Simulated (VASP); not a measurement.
Wanted: the native input for a VASP 6.6.1 run.

* Task: single point
* Functional: r2SCAN
* Potentials or basis: VASP PAW PBE potentials, release 64 (Si, N)
* Cutoff: 520 eV
* k mesh: 6 × 6 × 6
* Occupations: gaussian, width 0.02 eV
* Spin: no spin polarisation
* Dipole correction: no
* Further INCAR settings: ALGO = Normal; EDIFF = 1e-06; NBANDS = 45

The system is Si3N4.

```xyz
14
Lattice="-3.0868 3.0868 3.0868 3.0868 -3.0868 3.0868 3.0868 3.0868 -3.0868" Properties=species:S:1:pos:R:3 pbc="T T T"
Si    2.3151    3.0868   -1.5434
Si   -1.5434    2.3151    3.0868
Si    0.7717    3.0868    1.5434
Si    1.5434    0.7717    3.0868
Si    3.0868   -1.5434    2.3151
Si    3.0868    1.5434    0.7717
N     1.6930    1.6930    1.6930
N     0.1496   -0.1496    2.9373
N     1.3938    4.4807   -1.3938
N     2.9373    0.1496   -0.1496
N    -1.3938    1.3938    4.4807
N     0.1496    0.1496    0.1496
N     4.4807   -1.3938    1.3938
N    -0.1496    2.9373    0.1496
```

These files were run (other wordings do the same):

POSCAR

```
Si3N4
1.0
   -3.0868282496      3.0868282496      3.0868282496
    3.0868282496     -3.0868282496      3.0868282496
    3.0868282496      3.0868282496     -3.0868282496
Si N
6 8
Direct
    0.2500000000      0.1250000000      0.8750000000
    0.8750000000      0.2500000000      0.1250000000
    0.7500000000      0.3750000000      0.6250000000
    0.6250000000      0.7500000000      0.3750000000
    0.1250000000      0.8750000000      0.2500000000
    0.3750000000      0.6250000000      0.7500000000
    0.5484526588      0.5484526588      0.5484526588
    0.4515473412      0.5000000000      0.0000000000
    0.5000000000      0.0000000000      0.9515473412
    0.0000000000      0.4515473412      0.5000000000
    0.9515473412      0.5000000000      0.0000000000
    0.0484526588      0.0484526588      0.0484526588
    0.0000000000      0.9515473412      0.5000000000
    0.5000000000      0.0000000000      0.4515473412
```

INCAR.step1

```
PREC = Accurate ; ENCUT = 520
ISMEAR = 0 ; SIGMA = 0.02
LREAL = False ; LASPH = True
NELM = 60 ; NBANDS = 45
GGA = PE ; ALGO = Normal
EDIFF = 1E-4 ; LWAVE = True
LCHARG = False
```

INCAR.step2

```
PREC = Accurate ; ENCUT = 520
EDIFF = 1E-6 ; ISMEAR = 0
SIGMA = 0.02 ; LREAL = False
LASPH = True ; NELM = 60
ALGO = Normal ; ISIF = 2
LWAVE = False ; LCHARG = False
METAGGA = R2SCAN ; LMIXTAU = True
NBANDS = 45 ; ISTART = 1
```

KPOINTS

```
Automatic mesh
0
Gamma
  6 6 6
```

Potentials or basis: VASP PAW PBE potentials, release 64 (Si, N).

Launch:

```sh
$ cat potpaw_PBE.64/Si/POTCAR potpaw_PBE.64/N/POTCAR > POTCAR
$ cp INCAR.step1 INCAR
$ mpirun -np 1 vasp_std > vasp.out
$ cp INCAR.step2 INCAR
$ mpirun -np 1 vasp_std > vasp.out
```

Results of the run:

| Property | Result |
| --- | --- |
| Pressure | 43.2 GPa |
| Largest force | 0.008 eV/Å |
| Band gap on the k mesh | 4.89 eV (least direct gap 5.10 eV) |

Caveat: the cell stands under pressure; the PAW data sets were made with another functional, which shifts forces and pressure a little.

It took 2.4 min on 1 thread of Intel(R) Xeon(R) 6975P-C (Granite Rapids), on a shared host, peak memory 0.27 GiB.
